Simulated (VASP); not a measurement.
Set up this calculation in VASP 6.6.1, as the native input.

```yaml
Task: single point
Functional: LDA
Potentials_or_basis: VASP PAW LDA potentials, release 64 (Ga_d, Ni)
Cutoff: 520 eV
k_mesh: 7 × 7 × 7
Occupations: fermi-dirac, width 0.1 eV
Spin: collinear spin, ferromagnetic start
Starting_moments: "[0.0, 1.0] μB"
Dipole_correction: no
Further_INCAR_settings: ALGO = Normal; EDIFF = 1e-07; NBANDS = 22
```

The structure of GaNi lies in POSCAR:

```
GaNi
1.0
    2.8908020055      0.0000000000      0.0000000000
    0.0000000000      2.8908020055      0.0000000000
    0.0000000000      0.0000000000      2.8908020055
Ga Ni
1 1
Direct
    0.0022700000      0.0202200000      0.9998300000
    0.5244300000      0.5079000000      0.5006100000
```

These files were run (other wordings do the same):

INCAR

```
SYSTEM = GaNi
  PREC = Accurate
  ENCUT = 520
  EDIFF = 1E-7
  ISMEAR = -1
  SIGMA = 0.1
  LREAL = .False.
  LASPH = .True.
  NELM = 150
  ALGO = Normal
  ISIF = 2
  LWAVE = .False.
  LCHARG = .False.
  ISPIN = 2
  MAGMOM = 0 1
  LORBIT = 11
  LMAXMIX = 4
  NBANDS = 22
```

KPOINTS

```
regular mesh
0
Gamma
  7 7 7
  0 0 0
```

Potentials or basis: VASP PAW LDA potentials, release 64 (Ga_d, Ni).

Run with:

```sh
$ cat potpaw_LDA.64/Ga_d/POTCAR potpaw_LDA.64/Ni/POTCAR > POTCAR
$ mpirun -np 1 vasp_std > vasp.out
```

It gave:

- Pressure: -8.0 GPa
- Largest force: 0.317 eV/Å
- Net moment: 0.00 μB per cell
- Valence electrons inside the program's atomic spheres: Ga 11.76; Ni 9.42

Caveat: the cell stands under tension; the moments typed at the start vanished in this run.

Run time: 52 s on 1 thread of Intel(R) Xeon(R) 6975P-C (Granite Rapids) (shared host), peak memory 0.25 GiB.
